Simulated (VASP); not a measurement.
# LuGa3Cu (I4mm) in VASP: single point with PBE

Aim: the single point of LuGa3Cu with PBE.

Everything below comes from runs of VASP 6.6.1. Logs are shortened: lines on timing, memory, paths and dates and some standing lists are left out, and cuts for length are marked.

## 1. The cell of the first run

Symmetry: I4mm, No. 107, tetragonal system. Conventional cell: a = 4.035 Å, b = 4.035 Å, c = 10.843 Å, α = 90.00°, β = 90.00°, γ = 90.00°. Lu (site symmetry 4mm) has 13 Ga at 3.05 to 4.36 Å and 5 Cu at 3.12 to 4.16 Å and 4 Lu at 4.04 Å within 4.4 Å. Cu (site symmetry 4mm) has 5 Ga at 2.33 to 2.46 Å and 4 Lu at 3.12 Å within 3.2 Å. Within 3.2 Å of Ga (site symmetry 2mm) lie 2 Cu at 2.46 Å and 6 Ga at 2.63 to 2.85 Å. Ga (site symmetry 4mm) has 1 Cu at 2.33 Å and 4 Ga at 2.63 Å and 4 Lu at 3.05 Å within 3.1 Å.

## 2. Single point, PBE

INCAR

```
  PREC = Accurate
  ENCUT = 520
  EDIFF = 1E-6
  ISMEAR = -1
  SIGMA = 0.1
  LREAL = F
  LASPH = T
  NELM = 60
  ALGO = Normal
  ISIF = 2
  LWAVE = F
  LCHARG = F
  GGA = PE
  NBANDS = 46
```

KPOINTS

```
regular mesh
0
Gamma
  7 7 7
```

POSCAR

```
LuGa3Cu
1.0
    0.0000000000      4.0353225968      0.0000000000
    4.0353225968      0.0000000000      0.0000000000
    2.0176612984      2.0176612984     -5.4216683415
Lu Cu Ga
1 1 3
Direct
    0.1308724013      0.1308724013      0.7382551973
    0.5143279133      0.5143279133      0.9713441734
    0.8850221918      0.3850221918      0.2299556163
    0.3850221918      0.8850221918      0.2299556163
    0.7290153017      0.7290153017      0.5419693967
```

Potentials or basis: VASP PAW PBE potentials, release 64 (Lu, Cu, Ga_d).

Started as:

```sh
> cat potpaw_PBE.64/Lu/POTCAR potpaw_PBE.64/Cu/POTCAR potpaw_PBE.64/Ga_d/POTCAR > POTCAR
> mpirun -np 1 vasp_std > vasp.out
```

OUTCAR:

```text
PREC = Accurate
   ENCUT = 520
   EDIFF = 1E-6
   ISMEAR = -1
   LREAL = F
   LASPH = T
   NELM = 60
   ISIF = 2
   GGA = PE

 ion  position               nearest neighbor table
   1  0.131  0.131  0.738-   5 3.05   5 3.05   5 3.05   5 3.05   2 3.12   2 3.12   2 3.12   2 3.12
                             3 3.34   4 3.34   4 3.34   3 3.34
   2  0.514  0.514  0.971-   5 2.33   4 2.46   3 2.46   4 2.46   3 2.46   1 3.12   1 3.12   1 3.12
                             1 3.12
   3  0.885  0.385  0.230-   2 2.46   2 2.46   5 2.63   5 2.63   4 2.85   4 2.85   4 2.85   4 2.85
                             1 3.34   1 3.34
   4  0.385  0.885  0.230-   2 2.46   2 2.46   5 2.63   5 2.63   3 2.85   3 2.85   3 2.85   3 2.85
                             1 3.34   1 3.34
   5  0.729  0.729  0.542-   2 2.33   3 2.63   4 2.63   3 2.63   4 2.63   1 3.05   1 3.05   1 3.05
                             1 3.05

  LATTYP: Found a body centered tetragonal cell.
 ALAT       =     4.0353225968
 C/A-ratio  =     2.6871052866

  Lattice vectors:

 A1 = (  -2.0176612984,   2.0176612984,   5.4216683415)
 A2 = (   2.0176612984,  -2.0176612984,   5.4216683415)
 A3 = (   2.0176612984,   2.0176612984,  -5.4216683415)

Analysis of symmetry for initial positions (statically):
=====================================================================
 Subroutine PRICEL returns:
 Original cell was already a primitive cell.

 Routine SETGRP: Setting up the symmetry group for a
 body centered tetragonal supercell.

 Subroutine GETGRP returns: Found  8 space group operations
 (whereof  8 operations were pure point group operations)
 out of a pool of 16 trial point group operations.

The static configuration has the point symmetry C_4v.

Analysis of symmetry for dynamics (positions and initial velocities):
=====================================================================
 Subroutine PRICEL returns:
 Original cell was already a primitive cell.

 Routine SETGRP: Setting up the symmetry group for a
 body centered tetragonal supercell.

 Subroutine GETGRP returns: Found  8 space group operations
 (whereof  8 operations were pure point group operations)
 out of a pool of 16 trial point group operations.

The dynamic configuration has the point symmetry C_4v.

 Subroutine INISYM returns: Found  8 space group operations
 (whereof  8 operations are pure point group operations),
 and found     1 'primitive' translations

----------------------------------------------------------------------------------------

                                     Primitive cell

  volume of cell :      88.2855

  direct lattice vectors                    reciprocal lattice vectors
     0.000000000  4.035322597  0.000000000     0.000000000  0.247811662  0.092222535
     4.035322597  0.000000000  0.000000000     0.247811662  0.000000000  0.092222535
     2.017661298  2.017661298 -5.421668342     0.000000000  0.000000000 -0.184445071

  length of vectors
     4.035322597  4.035322597  6.126695833     0.264415612  0.264415612  0.184445071

  position of ions in fractional coordinates (direct lattice)
     0.130872401  0.130872401  0.738255197
     0.514327913  0.514327913  0.971344173
     0.885022192  0.385022192  0.229955616
     0.385022192  0.885022192  0.229955616
     0.729015302  0.729015302  0.541969397

  ion indices of the primitive-cell ions
   primitive index   ion index
                 1           1
                 2           2
                 3           3
                 4           4
                 5           5

----------------------------------------------------------------------------------------

 KPOINTS: regular mesh

Automatic generation of k-mesh.
 Grid dimensions read from file:
 generate k-points for:    7    7    7

 Generating k-lattice:

  Cartesian coordinates                     Fractional coordinates (reciprocal lattice)
     0.000000000  0.035401666  0.013174648     0.142857143  0.000000000  0.000000000
     0.035401666  0.000000000  0.013174648     0.000000000  0.142857143  0.000000000
     0.000000000  0.000000000 -0.026349296     0.000000000  0.000000000  0.142857143

  Length of vectors
     0.037773659  0.037773659  0.026349296

  Shift w.r.t. Gamma in fractional coordinates (k-lattice)
     0.000000000  0.000000000  0.000000000

 Subroutine IBZKPT returns following result:
 ===========================================

 Found     40 irreducible k-points:

 Following reciprocal coordinates:
            Coordinates               Weight
  0.000000  0.000000  0.000000      1.000000
  0.142857  0.000000 -0.000000      8.000000
  0.285714  0.000000  0.000000      8.000000
  0.428571  0.000000  0.000000      8.000000
  0.142857  0.142857 -0.000000      8.000000
  0.285714  0.142857 -0.000000     16.000000
[... 16 lines left out ...]
  0.285714  0.285714  0.142857      8.000000
  0.428571  0.285714  0.142857     16.000000
 [... further k-points ...]
   k-points           NKPTS =     40   k-points in BZ     NKDIM =     40   number of bands    NBANDS=     46
   number of dos      NEDOS =    301   number of ions     NIONS =      5
   total plane-waves  NPLWV =  43200
   dimension x,y,z NGX =    30 NGY =   30 NGZ =   48
   dimension x,y,z NGXF=    60 NGYF=   60 NGZF=   96
   ions per type =               1   1   3
   NGX,Y,Z   is equivalent  to a cutoff of  12.36, 12.36, 13.02 a.u.
   NGXF,Y,Z  is equivalent  to a cutoff of  24.72, 24.72, 26.05 a.u.
 SYSTEM =  unknown system
   PREC   = accura    normal or accurate (medium, high low for compatibility)
   ISTART =      0    job   : 0-new  1-cont  2-samecut
   ICHARG =      2    charge: 1-file 2-atom 10-const
   ISPIN  =      1    spin polarized calculation?
   LNONCOLLINEAR =      F non collinear calculations
   LSORBIT =      F    spin-orbit coupling
   LASPH  =      T    aspherical Exc in radial PAW
   ENCUT  =  520.0 eV  38.22 Ry    6.18 a.u.   7.50  7.50 11.39*2*pi/ulx,y,z
   NELM   =     60;   NELMIN=  2; NELMDL= -5     # of ELM steps
   EDIFF  = 0.1E-05   stopping-criterion for ELM
   LREAL  =      F    real-space projection
   EDIFFG = 0.1E-04   stopping-criterion for IOM
   NSW    =      0    number of steps for IOM
   IBRION =     -1    ionic relax: 0-MD 1-quasi-New 2-CG
   NFREE  =      0    steps in history (QN), initial steepest desc. (CG)
   ISIF   =      2    stress and relaxation
   ISYM   =      2    0-nonsym 1-usesym 2-fastsym
   POTIM  = 0.5000    time-step for ionic-motion
   TEBEG  =    0.0;   TEEND  =   0.0 temperature during run
   PSTRESS=    0.0 pullay stress
   NELECT =      75.0000    total number of electrons
   NUPDOWN=      -1.0000    fix difference up-down
   EMIN   =  10.00;   EMAX   =-10.00  energy-range for DOS
   EFERMI =   0.00;   METHOD = LEGACY
   ISMEAR =    -1;   SIGMA  =   0.10  broadening in eV -4-tet -1-fermi 0-gaus
   EFERMI_NEDOS =   21; number of points for ismear=-14 and -15
   IALGO  =     38    algorithm
   IMIX   =      4    mixing-type and parameters
     AMIX     =   0.40;   BMIX     =  1.00
     AMIX_MAG =   1.60;   BMIX_MAG =  1.00
  volume/ion in A,a.u.               =      17.66       119.16
  Fermi-wavevector in a.u.,A,eV,Ry     =   1.550477  2.929977 32.708134  2.403980
  Thomas-Fermi vector in A             =   2.655135
   LORBIT       =      0    0 simple, 1 ext, 2 COOP (PROOUT), +10 PAW based schemes
   GGA     = PE    functional components
   LHFCALC =     F    Hartree Fock is set to
   AEXX    =    0.0000 exact exchange contribution
   IVDW    =     0    specifies the selected vdW correction
   LEPSILON=     F    determine dielectric tensor
   LRPA    =     F    only Hartree local field effects (RPA)
 non-spin polarized calculation
  energy-cutoff  :      520.00
  volume of cell :       88.29
 maximum number of plane-waves:      2421
 NGX is ok and might be reduce to    30

 number of electron      75.0000018 magnetization

 Free energy of the ion-electron system (eV)
  ---------------------------------------------------
  ext. energy  EPLUGINS =         0.00000000
  ---------------------------------------------------
  free energy    TOTEN  =       -18.91795585 eV

  energy without entropy =      -18.87982865  energy(sigma->0) =      -18.89889225

 E-fermi :   5.7333     XC(G=0): -11.6023

 val. band max:        5.7026106456   @ k =  -0.2857   0.0000   0.2857
 cond. band min:       5.7343262983   @ k =  -0.1429  -0.4286   0.1429
 fundamental gap:      0.0317156527
 Fermi energy:         5.7333387363

 k-point     1 :       0.0000    0.0000    0.0000
  band No.  band energies     occupation
      1     -51.0264      2.00000
      2     -21.7590      2.00000
      3     -21.6167      2.00000
      4     -21.6167      2.00000
      5      -9.4678      2.00000
      6      -9.4443      2.00000
[... 38 lines left out ...]
     45       9.9225      0.00000
     46      11.2578      0.00000

 k-point     2 :       0.1429    0.0000   -0.0000
  band No.  band energies     occupation
      1     -51.0262      2.00000
      2     -21.7580      2.00000
      3     -21.6276      2.00000
      4     -21.6158      2.00000
      5      -9.4490      2.00000
      6      -9.4291      2.00000
[... 38 lines left out ...]
     45      10.3096      0.00000
     46      11.6198      0.00000

 k-point     3 :       0.2857    0.0000    0.0000
  band No.  band energies     occupation
      1     -51.0257      2.00000
      2     -21.7555      2.00000
      3     -21.6520      2.00000
      4     -21.6138      2.00000
      5      -9.4010      2.00000
      6      -9.3876      2.00000
[... 38 lines left out ...]
     45      10.7323      0.00000
     46      10.9461      0.00000

 k-point     4 :       0.4286    0.0000    0.0000
  band No.  band energies     occupation
      1     -51.0254      2.00000
      2     -21.7536      2.00000
      3     -21.6715      2.00000
      4     -21.6123      2.00000
      5      -9.3681      2.00000
      6      -9.3306      2.00000
[... 920 lines left out ...]
     45      10.5331      0.00000
     46      11.5602      0.00000

 k-point    23 :       0.2857    0.2857    0.1429
  band No.  band energies     occupation
      1     -51.0251      2.00000
      2     -21.7522      2.00000
      3     -21.6488      2.00000
      4     -21.6469      2.00000
      5      -9.4063      2.00000
      6      -9.3462      2.00000
[... 38 lines left out ...]
     45      11.5274      0.00000
     46      11.7876      0.00000

 k-point    24 :       0.4286    0.2857    0.1429
  band No.  band energies     occupation
      1     -51.0248      2.00000
      2     -21.7504      2.00000
      3     -21.6666      2.00000
      4     -21.6455      2.00000
      5      -9.3802      2.00000
      6      -9.3345      2.00000
[... 38 lines left out ...]
     45      11.3858      0.00000
     46      12.4094      0.00000

 [... further k-points ...]

------------------------ aborting loop because EDIFF is reached ----------------------------------------

  FORCE on cell =-STRESS in cart. coord.  units (eV):
  Direction    XX          YY          ZZ          XY          YZ          ZX
  --------------------------------------------------------------------------------------
  -------------------------------------------------------------------------------------
  Total        0.1434511      0.1434511      0.1648724      0.0000000      0.0000000     -0.0000000
  in kB        2.6033048      2.6033048      2.9920514      0.0000000      0.0000000     -0.0000000
  external PRESSURE =       2.7328870 kB  Pullay stress =       0.0000000 kB

 VOLUME and BASIS-vectors are now :
 -----------------------------------------------------------------------------
  energy-cutoff  :      520.00
  volume of cell :       88.29
      direct lattice vectors                 reciprocal lattice vectors
     0.000000000  4.035322597  0.000000000     0.000000000  0.247811662  0.092222535
     4.035322597  0.000000000  0.000000000     0.247811662  0.000000000  0.092222535
     2.017661298  2.017661298 -5.421668342     0.000000000  0.000000000 -0.184445071

 POSITION                                       TOTAL-FORCE (eV/Angst)
 -----------------------------------------------------------------------------------
      2.01766      2.01766     -4.00257        -0.000000     -0.000000     -0.007199
      4.03532      4.03532     -5.26631         0.000000      0.000000      0.015787
      2.01766      4.03532     -1.24674         0.000000     -0.000000     -0.012013
      4.03532      2.01766     -1.24674        -0.000000      0.000000     -0.012013
      4.03532      4.03532     -2.93838         0.000000      0.000000      0.015437
 -----------------------------------------------------------------------------------
    total drift:                               -0.000006     -0.000006     -0.000058

  FREE ENERGIE OF THE ION-ELECTRON SYSTEM (eV)
  ---------------------------------------------------
  free  energy   TOTEN  =       -18.9179558501 eV

  energy  without entropy=      -18.8798286470  energy(sigma->0) =      -18.89889225
```

Wall time 8.3 min (1 thread of AMD EPYC 7R13, shared host); peak memory 0.28 GiB.

What came out:

* Free energy: -18.9180 eV
* Pressure: 0.3 GPa
* Largest force: 0.016 eV/Å
* Band gap on the k mesh: zero (an odd number of electrons rules out a gap without spin polarisation)

Forces in eV/Å, atoms in the order of the input:
```
Lu   0.000  0.000 -0.007
Cu   0.000  0.000  0.016
Ga   0.000  0.000 -0.012
Ga   0.000  0.000 -0.012
Ga   0.000  0.000  0.015
```

Caveat: spin-orbit coupling is left out, which moves the levels of the heavy elements.

The gap in the log of VASP goes by the Fermi energy; the results here count the filled bands.